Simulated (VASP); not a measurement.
SiC:

```
CELL_PARAMETERS angstrom
3.07662 0.00000 0.00000
-1.53831 2.66443 0.00000
0.00000 0.00000 15.09808
ATOMIC_POSITIONS crystal
Si 0.33333 0.66667 0.83299
Si 0.66667 0.33333 0.33299
Si 0.66667 0.33333 0.66650
Si 0.33333 0.66667 0.16650
Si 0.00000 0.00000 0.49973
Si 0.00000 0.00000 0.99973
C 0.00000 0.00000 0.87437
C 0.00000 0.00000 0.37437
C 0.33333 0.66667 0.70800
C 0.66667 0.33333 0.20800
C 0.66667 0.33333 0.54152
C 0.33333 0.66667 0.04152
```

| Quantity | Value |
| --- | --- |
| Program | VASP 6.6.1 |
| Task | relaxation of cell and atoms |
| Functional | RPBE |
| Potentials or basis | VASP PAW PBE potentials, release 64 (Si, C) |
| Cutoff | 600 eV |
| k mesh | 12 × 12 × 2 |
| Occupations | gaussian, width 0.02 eV |
| Spin | no spin polarisation |

At the start: pressure 6.5 GPa; volume 10.31 Å³/atom.

Q: Where does the relaxation end?

A: Over 8 steps the energy falls by 6.2 meV/atom and the volume is 10.63 Å³/atom (+3.0 %); space group P6_3mc (No. 186, to 0.1 Å) before and after.

The path:
```csv
step,energy change (eV),largest force (eV/Å),pressure (GPa),volume (Å³)
1,0.0000,0.0133,6.52,123.77
2,-0.0007,0.0285,-5.85,131.43
3,-0.0743,0.0092,-0.02,127.53
4,-0.0742,0.0088,0.10,127.45
5,-0.0742,0.0080,0.10,127.46
6,-0.0743,0.0011,0.10,127.46
7,-0.0743,0.0007,0.06,127.48
8,-0.0743,0.0002,0.00,127.52
```

Final structure:
```cif
data_structure
_symmetry_space_group_name_H-M 'P 1'
_symmetry_Int_Tables_number 1
_cell_length_a 3.1076
_cell_length_b 3.1076
_cell_length_c 15.2476
_cell_angle_alpha 90.000
_cell_angle_beta 90.000
_cell_angle_gamma 120.000
_cell_volume 127.52
loop_
_atom_site_label
_atom_site_type_symbol
_atom_site_fract_x
_atom_site_fract_y
_atom_site_fract_z
_atom_site_occupancy
Si1 Si 0.33333 0.66667 0.83300 1
Si2 Si 0.66667 0.33333 0.33300 1
Si3 Si 0.66667 0.33333 0.66650 1
Si4 Si 0.33333 0.66667 0.16650 1
Si5 Si 0.00000 0.00000 0.49972 1
Si6 Si 0.00000 0.00000 0.99972 1
C1 C 0.00000 0.00000 0.87437 1
C2 C 0.00000 0.00000 0.37437 1
C3 C 0.33333 0.66667 0.70800 1
C4 C 0.66667 0.33333 0.20800 1
C5 C 0.66667 0.33333 0.54151 1
C6 C 0.33333 0.66667 0.04151 1
```

Caveat: the PAW data sets were made with another functional, which shifts forces and pressure a little.

The RPBE cell relaxation behind this (12 atoms in its input) needed 14 min of wall time on one MPI rank of virtual AMD Turin. Command: `mpirun -np 1 vasp_std > vasp.out`. The host was shared with other jobs.
